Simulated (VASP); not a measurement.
# ZrMo59S119 (a cell with a defect) in VASP: further runs

The runs below take ZrMo59S119 (a cell with a defect) through single point, with PBE.

Program: VASP 6.6.1. These are calculated values, not measurements. Logs are shortened: lines on timing, memory, paths and dates and some standing lists are left out, and cuts for length are marked.

**1. The cell of the first run**

The cell holds a defect, 179 atoms: a = 15.612 Å, b = 16.224 Å, c = 12.083 Å, α = 90.00°, β = 90.00°, γ = 90.00°.

**2. Single point, PBE**

The input, INCAR:

```
SYSTEM = ZrMo59S119
PREC     = Accurate       ! precision mode
ENCUT    = 400            ! plane-wave cutoff, eV
EDIFF    = 1E-6           ! SCF threshold, eV
ISMEAR   = -1             ! smearing method
SIGMA    = 0.01           ! smearing width, eV
LREAL    = Auto         
LASPH    = .True.         ! aspherical terms in the spheres
NELM     = 120            ! most SCF steps
ALGO     = Normal         ! electronic algorithm
ISIF     = 2              ! what is computed and relaxed
LWAVE    = .False.        ! write WAVECAR
LCHARG   = .True.         ! write CHGCAR
GGA      = PE             ! functional
LELF     = .True.         ! ELF
LVHAR    = .True.       
NBANDS   = 871            ! bands
GGA_COMPAT= .False.      
LUSENCCL = .False.
```

The input, KPOINTS:

```
regular mesh
0
Gamma
  1 1 1
  0 0 0
```

The input, POSCAR:

```
ZrMo59S119
1.0
   15.6116446600      0.0000001400      0.0000000000
   -0.0000001500     16.2240970400      0.0000000000
    0.0000000000      0.0000000000     12.0827026900
Mo S Zr
59 119 1
Direct
    0.0000685407      0.2224741994      0.2492794102
    0.1000068245      0.0560404061      0.2497015839
   -0.0001664132      0.1112991371      0.7503106906
    0.0998670592      0.2779405211      0.7504007367
    0.0008793490      0.5562479057      0.2495369685
    0.1001969422      0.3894495312      0.2493234401
[... 171 lines left out ...]
    0.9002065732      0.9443746445      0.1198833603
    0.5954533482      0.5578839238      0.2497208677
```

Potentials or basis: VASP PAW PBE potentials, release 64 (Mo_sv, S, Zr_sv).

On the command line:

```sh
> cat potpaw_PBE.64/Mo_sv/POTCAR potpaw_PBE.64/S/POTCAR potpaw_PBE.64/Zr_sv/POTCAR > POTCAR
> mpirun -np 1 vasp_gam > vasp.out
```

OUTCAR:

```text
SYSTEM = ZrMo59S119
   PREC = Accurate
   ENCUT = 400
   EDIFF = 1E-6
   ISMEAR = -1
   LREAL = Auto
   LASPH = .True.
   NELM = 120
   ISIF = 2
   GGA = PE

 ion  position               nearest neighbor table
   1  0.000  0.222  0.249-  66 2.39  62 2.39 162 2.39 158 2.39  63 2.39  67 2.39   2 3.12  48 3.12
                            53 3.12  13 3.13  49 3.13   6 3.13
   2  0.100  0.056  0.250-  66 2.39  86 2.39  62 2.39  79 2.39  83 2.39  90 2.39  14 3.12   1 3.12
                            49 3.12   9 3.12  21 3.12  13 3.13
   3  1.000  0.111  0.750-  64 2.39 160 2.39  61 2.39  65 2.39 156 2.39  60 2.39   4 3.12  15 3.12
                            50 3.12  51 3.12  12 3.12  59 3.12
   4  0.100  0.278  0.750-  64 2.39  88 2.39  84 2.39  69 2.39  73 2.39  60 2.39   7 3.12  15 3.12
                             3 3.12  19 3.12  16 3.12  51 3.12
   5  0.001  0.556  0.250-  71 2.39 166 2.39 170 2.39  75 2.39  74 2.39  70 2.39  52 3.11  17 3.11
                            10 3.11   6 3.12  57 3.13  53 3.14
   6  0.100  0.389  0.249-  94 2.39  74 2.39  70 2.39  63 2.39  67 2.39  98 2.39   5 3.12  13 3.12
                            17 3.13   1 3.13  53 3.13  18 3.13
   7  1.000  0.445  0.751-  68 2.39 168 2.39  73 2.39  69 2.39  72 2.39 164 2.39   8 3.12  51 3.12
                             4 3.12  55 3.12  19 3.12  54 3.12
   8  0.100  0.611  0.751-  72 2.39  92 2.39  77 2.39  81 2.39  68 2.39  96 2.39   7 3.12  19 3.12
                            23 3.12  55 3.12  11 3.12  20 3.12
   9  0.000  0.889  0.250-  83 2.39  79 2.39  82 2.39 174 2.39  78 2.39 178 2.39  21 3.11  49 3.11
                            57 3.12  10 3.12  56 3.12   2 3.12
  10  0.100  0.723  0.251- 106 2.39 102 2.39  78 2.39  82 2.39  71 2.39  75 2.39  57 3.11   5 3.11
                            21 3.12   9 3.12  17 3.12  22 3.12
  11  1.000  0.778  0.751-  77 2.39  80 2.39  76 2.39  81 2.39 176 2.39 172 2.39  55 3.12  58 3.12
                            12 3.12  23 3.12  59 3.12   8 3.12
  12  0.100  0.945  0.751- 100 2.39  65 2.39  80 2.39  76 2.39 104 2.39  61 2.39   3 3.12  15 3.12
                            59 3.12  24 3.12  23 3.12  11 3.12
  13  0.200  0.223  0.249-  87 2.39  67 2.39  63 2.39  86 2.39  90 2.39  91 2.40  25 3.11   6 3.12
                             2 3.13   1 3.13  14 3.13  18 3.13
  14  0.300  0.055  0.250- 103 2.39 114 2.39 110 2.39  90 2.39  86 2.39 107 2.39  21 3.11  25 3.11
                             2 3.12  33 3.12  26 3.12  13 3.13
  15  0.200  0.111  0.751-  65 2.39  85 2.39  88 2.39  89 2.39  61 2.39  84 2.39  27 3.12   4 3.12
                             3 3.12  12 3.12  24 3.12  16 3.12
  16  0.300  0.278  0.751-  88 2.39 112 2.39 108 2.39  93 2.39  84 2.39  97 2.39  19 3.12  27 3.12
                            28 3.12   4 3.12  15 3.12  31 3.12
  17  0.200  0.556  0.251-  75 2.39  94 2.39  71 2.39  98 2.39  95 2.40  99 2.42  29 3.10  22 3.11
                             5 3.11  10 3.12  18 3.12   6 3.13
  18  0.301  0.390  0.250-  94 2.39  98 2.39 118 2.39  87 2.39  91 2.39 121 2.42  30 3.10  17 3.12
                             6 3.13  13 3.13  25 3.14  29 3.15
  19  0.200  0.445  0.751-  73 2.39  92 2.39  93 2.39  96 2.39  97 2.39  69 2.39  16 3.12   8 3.12
                             4 3.12  20 3.12  31 3.12   7 3.12
  20  0.300  0.611  0.751- 116 2.39  96 2.39 101 2.39 105 2.39  92 2.39 119 2.39  32 3.12  35 3.12
                            31 3.12  23 3.12  19 3.12   8 3.12
  21  0.200  0.889  0.251- 106 2.39 103 2.39  83 2.39 107 2.39  79 2.39 102 2.39  14 3.11   9 3.11
                            33 3.11  10 3.12   2 3.12  22 3.13
[... 193 lines left out ...]
 177  0.800  0.778  0.121-  56 2.38  45 2.39  57 2.39
 178  0.900  0.944  0.120-  49 2.39  56 2.39   9 2.39
 179  0.595  0.558  0.250- 122 2.48 141 2.49 142 2.49 146 2.49 145 2.49  29 3.07  34 3.07  45 3.14
                            30 3.14  52 3.22  41 3.22

  LATTYP: Found a simple orthorhombic cell.
 ALAT       =    12.0827026900
 B/A-ratio  =     1.2920656132
 C/A-ratio  =     1.3427539729

  Lattice vectors:

 A1 = (   0.0000000000,   0.0000000000,  12.0827026900)
 A2 = (  15.6116446600,   0.0000001400,   0.0000000000)
 A3 = (  -0.0000001500,  16.2240970400,   0.0000000000)

Analysis of symmetry for initial positions (statically):
=====================================================================
 Subroutine PRICEL returns:
 Original cell was already a primitive cell.

 Routine SETGRP: Setting up the symmetry group for a
 simple orthorhombic supercell.

 Subroutine GETGRP returns: Found  1 space group operations
 (whereof  1 operations were pure point group operations)
 out of a pool of  8 trial point group operations.

The static configuration has the point symmetry C_1 .

Analysis of symmetry for dynamics (positions and initial velocities):
=====================================================================
 Subroutine PRICEL returns:
 Original cell was already a primitive cell.

 Routine SETGRP: Setting up the symmetry group for a
 simple orthorhombic supercell.

 Subroutine GETGRP returns: Found  1 space group operations
 (whereof  1 operations were pure point group operations)
 out of a pool of  8 trial point group operations.

The dynamic configuration has the point symmetry C_1 .

 Subroutine INISYM returns: Found  1 space group operations
 (whereof  1 operations are pure point group operations),
 and found     1 'primitive' translations

----------------------------------------------------------------------------------------

                                     Primitive cell

  volume of cell :    3060.3654

  direct lattice vectors                    reciprocal lattice vectors
    15.611644660  0.000000140  0.000000000     0.064054750  0.000000001 -0.000000000
    -0.000000150 16.224097040  0.000000000    -0.000000001  0.061636712  0.000000000
     0.000000000  0.000000000 12.082702690     0.000000000 -0.000000000  0.082762940

  length of vectors
    15.611644660 16.224097040 12.082702690     0.064054750  0.061636712  0.082762940

  position of ions in fractional coordinates (direct lattice)
     0.000068541  0.222474199  0.249279410
     0.100006824  0.056040406  0.249701584
     0.999833587  0.111299137  0.750310691
     0.099867059  0.277940521  0.750400737
     0.000879349  0.556247906  0.249536969
     0.100196942  0.389449531  0.249323440
[... 103 lines left out ...]
     0.399688063  0.110365707  0.379795822
     0.499575042  0.275963150  0.380077382
   k-points           NKPTS =      1   k-points in BZ     NKDIM =      1   number of bands    NBANDS=    871
   number of dos      NEDOS =    301   number of ions     NIONS =    179
   total plane-waves  NPLWV = 933120
   dimension x,y,z NGX =   108 NGY =  108 NGZ =   80
   dimension x,y,z NGXF=   216 NGYF=  216 NGZF=  160
   ions per type =              59 119   1
   NGX,Y,Z   is equivalent  to a cutoff of  11.50, 11.07, 11.01 a.u.
   NGXF,Y,Z  is equivalent  to a cutoff of  23.00, 22.13, 22.01 a.u.
 SYSTEM =  ZrMo59S119
   PREC   = accura    normal or accurate (medium, high low for compatibility)
   ISTART =      0    job   : 0-new  1-cont  2-samecut
   ICHARG =      2    charge: 1-file 2-atom 10-const
   ISPIN  =      1    spin polarized calculation?
   LNONCOLLINEAR =      F non collinear calculations
   LSORBIT =      F    spin-orbit coupling
   LASPH  =      T    aspherical Exc in radial PAW
   ENCUT  =  400.0 eV  29.40 Ry    5.42 a.u.  25.46 26.46 19.70*2*pi/ulx,y,z
   NELM   =    120;   NELMIN=  2; NELMDL= -5     # of ELM steps
   EDIFF  = 0.1E-05   stopping-criterion for ELM
   LREAL  =      T    real-space projection
   EDIFFG = 0.1E-04   stopping-criterion for IOM
   NSW    =      0    number of steps for IOM
[... 5 lines left out ...]
   TEBEG  =    0.0;   TEEND  =   0.0 temperature during run
   PSTRESS=    0.0 pullay stress
   NELECT =    1552.0000    total number of electrons
   NUPDOWN=      -1.0000    fix difference up-down
   EMIN   =  10.00;   EMAX   =-10.00  energy-range for DOS
   EFERMI =   0.00;   METHOD = LEGACY
   ISMEAR =    -1;   SIGMA  =   0.01  broadening in eV -4-tet -1-fermi 0-gaus
   EFERMI_NEDOS =   21; number of points for ismear=-14 and -15
   IALGO  =     38    algorithm
   IMIX   =      4    mixing-type and parameters
     AMIX     =   0.40;   BMIX     =  1.00
     AMIX_MAG =   1.60;   BMIX_MAG =  1.00
  volume/ion in A,a.u.               =      17.10       115.38
  Fermi-wavevector in a.u.,A,eV,Ry     =   1.305512  2.467061 23.189259  1.704362
  Thomas-Fermi vector in A             =   2.436376
   LORBIT       =      0    0 simple, 1 ext, 2 COOP (PROOUT), +10 PAW based schemes
   GGA     = PE    functional components
   LHFCALC =     F    Hartree Fock is set to
   AEXX    =    0.0000 exact exchange contribution
   IVDW    =     0    specifies the selected vdW correction
   LEPSILON=     F    determine dielectric tensor
   LRPA    =     F    only Hartree local field effects (RPA)
 non-spin polarized calculation
  energy-cutoff  :      400.00
  volume of cell :     3060.37
 maximum number of plane-waves:     27791
 NGX is ok and might be reduce to   108
   NGX = 51   NGY = 53   NGZ = 39

 number of electron    1552.0000350 magnetization

 Free energy of the ion-electron system (eV)
  ---------------------------------------------------
  ext. energy  EPLUGINS =         0.00000000
  ---------------------------------------------------
  free energy    TOTEN  =     -1295.05318520 eV

  energy without entropy =    -1295.05318502  energy(sigma->0) =    -1295.05318511

 E-fermi :   7.9710     XC(G=0): -11.0790

 val. band max:        7.8204702158   @ k =   0.0000   0.0000   0.0000
 cond. band min:       8.1214903900   @ k =   0.0000   0.0000   0.0000
 fundamental gap:      0.3010201742
 Fermi energy:         7.9709809288

 k-point     1 :       0.0000    0.0000    0.0000
  band No.  band energies     occupation
      1     -53.4951      2.00000
      2     -53.4821      2.00000
      3     -53.4815      2.00000
      4     -53.4811      2.00000
      5     -53.4785      2.00000
      6     -53.4694      2.00000
[... 780 lines left out ...]
    787       9.1922      0.00000
    788       9.2299      0.00000
 [bands above 788 left out]

------------------------ aborting loop because EDIFF is reached ----------------------------------------

  FORCE on cell =-STRESS in cart. coord.  units (eV):
  Direction    XX          YY          ZZ          XY          YZ          ZX
  --------------------------------------------------------------------------------------
  -------------------------------------------------------------------------------------
  Total      131.9026720    131.6732540     84.1957694     -0.6955786      0.0613193     -0.0435112
  in kB       69.0543264     68.9342204     44.0785775     -0.3641527      0.0321022     -0.0227792
  external PRESSURE =      60.6890414 kB  Pullay stress =       0.0000000 kB

 VOLUME and BASIS-vectors are now :
 -----------------------------------------------------------------------------
  energy-cutoff  :      400.00
  volume of cell :     3060.37
      direct lattice vectors                 reciprocal lattice vectors
    15.611644660  0.000000140  0.000000000     0.064054750  0.000000001 -0.000000000
    -0.000000150 16.224097040  0.000000000    -0.000000001  0.061636712  0.000000000
     0.000000000  0.000000000 12.082702690     0.000000000 -0.000000000  0.082762940

 POSITION                                       TOTAL-FORCE (eV/Angst)
 -----------------------------------------------------------------------------------
      0.00107      3.60944      3.01197        -0.001754     -0.000054      0.002466
      1.56127      0.90921      3.01707        -0.001820      0.001282      0.001310
     15.60905      1.80573      9.06578         0.000059      0.000843     -0.000776
      1.55909      4.50933      9.06687         0.000089      0.000027     -0.000670
      0.01373      9.02462      3.01508         0.000252     -0.001366      0.001978
      1.56424      6.31847      3.01250        -0.000078      0.000411      0.001739
[... 171 lines left out ...]
     14.05370     15.32163      1.44851        -0.000484      0.000830      0.012790
      9.29601      9.05116      3.01730        -0.002883      0.000401      0.005475
 -----------------------------------------------------------------------------------
    total drift:                                0.002684     -0.007787     -0.002893

  FREE ENERGIE OF THE ION-ELECTRON SYSTEM (eV)
  ---------------------------------------------------
  free  energy   TOTEN  =     -1295.0531852040 eV

  energy  without entropy=    -1295.0531850174  energy(sigma->0) =    -1295.05318511
```

It took 5.6 min on 1 × NVIDIA H100 80GB with 1 thread of AMD EPYC 7R13 (Zen 3), shared host; peak memory 2.5 GiB.

What came out:

* Free energy: -1295.0532 eV
* Pressure: 6.1 GPa
* Largest force: 0.018 eV/Å

Caveat: the k points lie up to 0.52 Å⁻¹ apart.

**3. Single point, PBE**

The input, INCAR:

```
SYSTEM = ZrMo59S119
  PREC = Accurate
  ENCUT = 400
  EDIFF = 1E-6
  ISMEAR = -1
  SIGMA = 0.01
  LREAL = Auto
  LASPH = .True.
  NELM = 120
  ALGO = Normal
  ISIF = 2
  LWAVE = .False.
  LCHARG = .True.
  GGA = PE
  LELF = .True.
  LVHAR = .True.
  NELECT = 1550.0
  NBANDS = 871
  GGA_COMPAT = .False.
  LUSENCCL = .False.
```

The input, KPOINTS:

```
Automatic mesh
0
Gamma
  1 1 1
  0 0 0
```

The input, POSCAR:

```
ZrMo59S119
1.0
   15.6116446600      0.0000001400      0.0000000000
   -0.0000001500     16.2240970400      0.0000000000
    0.0000000000      0.0000000000     12.0827026900
Mo S Zr
59 119 1
Direct
   -0.0000695810      0.2220323290      0.2519521040
    0.1000835737      0.0555681177      0.2515384638
    0.0000239202      0.1110753733      0.7503904033
    0.1000981240      0.2777761510      0.7501816474
    0.0008734107      0.5557043045      0.2515276252
    0.0999310834      0.3890801138      0.2522007587
[... 171 lines left out ...]
    0.9004140536      0.9447037371      0.1206507078
    0.6004234624      0.5547230359      0.2478714111
```

Potentials or basis: VASP PAW PBE potentials, release 64 (Mo_sv, S, Zr_sv).

On the command line:

```sh
> cat potpaw_PBE.64/Mo_sv/POTCAR potpaw_PBE.64/S/POTCAR potpaw_PBE.64/Zr_sv/POTCAR > POTCAR
> mpirun -np 1 vasp_gam > vasp.out
```

It took 5.5 min on 1 × NVIDIA H100 80GB with 1 thread of AMD EPYC 7R13 (Zen 3), shared host; peak memory 2.5 GiB.

The run converged. Its results:

* Free energy: -1310.4409 eV
* Largest force: 0.031 eV/Å

Levels at points of the mesh, in eV from the Fermi level:
```tsv
k point	band 772	band 773	band 774	band 775	band 776	band 777	band 778	band 779
(0.00, 0.00, 0.00)	-0.25	-0.17	-0.08	-0.05	0.05	0.53	1.05	1.38
```

Caveat: the k points lie up to 0.52 Å⁻¹ apart; the cell carries a net charge on a neutralising background, which shifts energy and pressure; the cell is charged against a uniform background, so pressure and absolute levels hang on convention.
